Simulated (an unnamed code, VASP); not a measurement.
## BaTiO3 in VASP and in the unnamed code

```
CELL_PARAMETERS angstrom
3.96987 0.00000 0.00000
0.00000 3.96987 0.00000
0.00000 0.00000 4.00957
ATOMIC_POSITIONS crystal
Ba 0.50000 0.50000 0.50000
Ti 0.00000 0.00000 0.00000
O 0.50000 0.00000 0.00000
O 0.00000 0.50000 0.00000
O 0.00000 0.00000 0.50000
```

Change from the starting cell: strain along c alone, the other axes held, atoms relaxed: +1.0 %.

Alike in both runs: task single point; functional PBEsol; k mesh 8 × 8 × 8; occupations gaussian, width 0.02 eV; no spin polarisation.

|  | VASP | unnamed code |
| --- | --- | --- |
| version | VASP 6.6.1 | unnamed code |
| potentials or method | VASP PAW PBE potentials, release 64 (Ba_sv, Ti_sv, O) | scalar-relativistic, plane waves, PAW |
| plane-wave cutoff (eV) | 520 | 420 |
| valence electrons in the cell | 40 | 40 |

The unnamed code gave:

| Quantity | Value |
| --- | --- |
| gap on the k mesh at the Fermi level (eV) | 1.77 |
| least direct gap on the mesh (eV) | 1.87 |
| pressure (GPa) | -1.7 |
| traceless stress, the component that is largest in VASP (GPa) | -1.30 |

Q: Which values does VASP return?

A: gap on the k mesh at the Fermi level (eV): 1.71; least direct gap on the mesh (eV): 1.85; pressure (GPa): 0.2; traceless stress, the component that is largest in VASP (GPa): -1.34.

VASP's potentials were made for PBE, not for PBEsol.

Neither program's run includes spin-orbit coupling.

How long it took:

- unnamed code: 7.1 s of wall time on 1 thread of an Intel Xeon Platinum 8488C (Sapphire Rapids), started by `dft run input.yaml --threads 1 --pin off --max-ram 2560MiB --backend cpu --events-out ev --progress --plain --runs-dir out`.

Each run was timed once on a shared host, so it is rough. A time includes anything else that the run computed. The unnamed code was a development build.
